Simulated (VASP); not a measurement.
Input of a VASP 6.6.1 run:

Contents of INCAR:

```
  PREC = Accurate
  ENCUT = 520
  EDIFF = 1E-6
  ISMEAR = 0
  SIGMA = 0.02
  LREAL = False
  LASPH = True
  NELM = 120
  ALGO = Normal
  ISIF = 2
  LWAVE = False
  LCHARG = False
  LDIPOL = True
  IDIPOL = 3
  DIPOL = 0.5 0.5 0.500
  GGA = PE
  IVDW = 12
  NBANDS = 11
  GGA_COMPAT = False
  NELMDL = -8
```

The input KPOINTS:

```
regular mesh
0
Gamma
  9 9 1
```

POSCAR

```
AlN
1.0
    3.2270000000      0.0000000000      0.0000000000
   -1.6135000000      2.7946639780      0.0000000000
    0.0000000000      0.0000000000     28.0000000000
Al N
1 1
Direct
    0.3333333333      0.6666666667      0.5076607143
    0.6666666667      0.3333333333      0.4923392857
```

Potentials or basis: VASP PAW PBE potentials, release 64 (Al, N).

Launch:

```sh
$ cat potpaw_PBE.64/Al/POTCAR potpaw_PBE.64/N/POTCAR > POTCAR
$ mpirun -np 1 vasp_std > vasp.out
```

**Question.** Estimate the band gap on the k mesh.

**Answer.** 1.92 eV (least direct gap 2.30 eV).

**Question.** What does it give for the dispersion energy per atom?

**Answer.** -0.086 eV.

**Question.** What does it give for the largest force?

**Answer.** 2.641 eV/Å.

Forces on the atoms (eV/Å):
```
Al   0.000  0.000 -2.641
N    0.000  0.000  2.641
```

Run time: the PBE+D3(BJ) single point behind this (2 atoms in its input) took 46 s on one MPI rank of Intel Xeon (Emerald Rapids). The host was shared with other jobs, which can slow a run.
